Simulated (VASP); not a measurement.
Set up this calculation in VASP 6.6.1, as the native input.

```
Task                   : single point
Functional             : PBE
Potentials or basis    : VASP PAW PBE potentials, release 64 (Ca_sv, Al, O)
Cutoff                 : 600 eV
k mesh                 : 5 × 5 × 2
Occupations            : gaussian, width 0.2 eV
Spin                   : no spin polarisation
Dipole correction      : no
Further INCAR settings : ALGO = Normal; EDIFF = 1e-06; NBANDS = 34
```

The structure of Ca2Al3O3 lies in POSCAR:

```
Ca2Al3O3
1.0
    3.1680346053      0.0000000000      0.0000000000
   -1.5840173027      2.7435984483      0.0000000000
    0.0000000000      0.0000000000     12.8879917391
Ca Al O
2 3 3
Direct
    0.3333333333      0.6666666667      0.1118361344
    0.6666666667      0.3333333333      0.8881638656
    0.3333333333      0.6666666667      0.3379382968
    0.6666666667      0.3333333333      0.6620617032
    0.0000000000      0.0000000000      0.5000000000
    0.6666666667      0.3333333333      0.2326053308
    0.3333333333      0.6666666667      0.7673946692
    0.0000000000      0.0000000000      0.0000000000
```

One way to write it, as run:

INCAR

```
SYSTEM = Ca2Al3O3
PREC = Accurate
ENCUT = 600
EDIFF = 1E-6
ISMEAR = 0
SIGMA = 0.2
LREAL = .False.
LASPH = .True.
NELM = 120
ALGO = Normal
ISIF = 2
LWAVE = .False.
LCHARG = .False.
GGA = PE
NBANDS = 34
GGA_COMPAT = .False.
```

KPOINTS

```
regular mesh
0
Gamma
  5 5 2
  0 0 0
```

Potentials or basis: VASP PAW PBE potentials, release 64 (Ca_sv, Al, O).

Command:

```bash
$ cat potpaw_PBE.64/Ca_sv/POTCAR potpaw_PBE.64/Al/POTCAR potpaw_PBE.64/O/POTCAR > POTCAR
$ mpirun -np 1 vasp_std > vasp.out
```

Results of the run:

```
Pressure               : 0.1 GPa
Largest force          : 0.054 eV/Å
Band gap on the k mesh : zero (an odd number of electrons rules out a gap without spin polarisation)
```

Caveat: the k points lie up to 0.46 Å⁻¹ apart, too coarse for converged energies and pressures of a metal.

Run time: 100 s on 1 thread of Intel Xeon 8481C, on a shared host, peak memory 0.3 GiB.
